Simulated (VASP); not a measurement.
Here is a VASP 6.6.1 calculation.

INCAR

```
SYSTEM = Ho
ALGO     = Normal         ! electronic algorithm
EDIFF    = 1E-6           ! SCF threshold, eV
ENCUT    = 600            ! plane-wave cutoff, eV
GGA      = PE             ! functional
GGA_COMPAT= .False.      
ISIF     = 2              ! what is computed and relaxed
ISMEAR   = 0              ! smearing method
ISPIN    = 2              ! spin polarisation
LASPH    = .True.         ! aspherical terms in the spheres
LCHARG   = .False.        ! write CHGCAR
LMAXMIX  = 6              ! l up to which the mixer works
LORBIT   = 11             ! projections on sites
LREAL    = .False.        ! projectors in reciprocal space
LWAVE    = .False.        ! write WAVECAR
MAGMOM   = 3.66           ! initial moments
NBANDS   = 20             ! bands
NELM     = 200            ! most SCF steps
PREC     = Accurate       ! precision mode
SIGMA    = 0.05           ! smearing width, eV
```

Contents of KPOINTS:

```
k-points
0
Gamma
  8 8 8
  0 0 0
```

Contents of POSCAR:

```
Ho
1.0
    0.0000000000      2.5827329028      2.5827329028
    2.5827329028      0.0000000000      2.5827329028
    2.5827329028      2.5827329028      0.0000000000
Ho
1
Direct
    0.0000000000      0.0000000000      0.0000000000
```

Potentials or basis: VASP PAW PBE potentials, release 64 (Ho).

Run with:

```sh
$ cat potpaw_PBE.64/Ho/POTCAR > POTCAR
$ mpirun -np 1 vasp_std > vasp.out
```

(1) What does it give for the pressure?

(2) What does it give for the site moments?

## Answers

(1) 0.1 GPa.

(2) Ho +3.45 μB.

Caveat: the magnetic or orbital state may not be the lowest.

Timing: the PBE single point behind this took 1.8 min on one MPI rank of Intel Xeon Platinum 8259CL (Skylake/Cascade Lake). The host was shared with other jobs, which can slow a run.
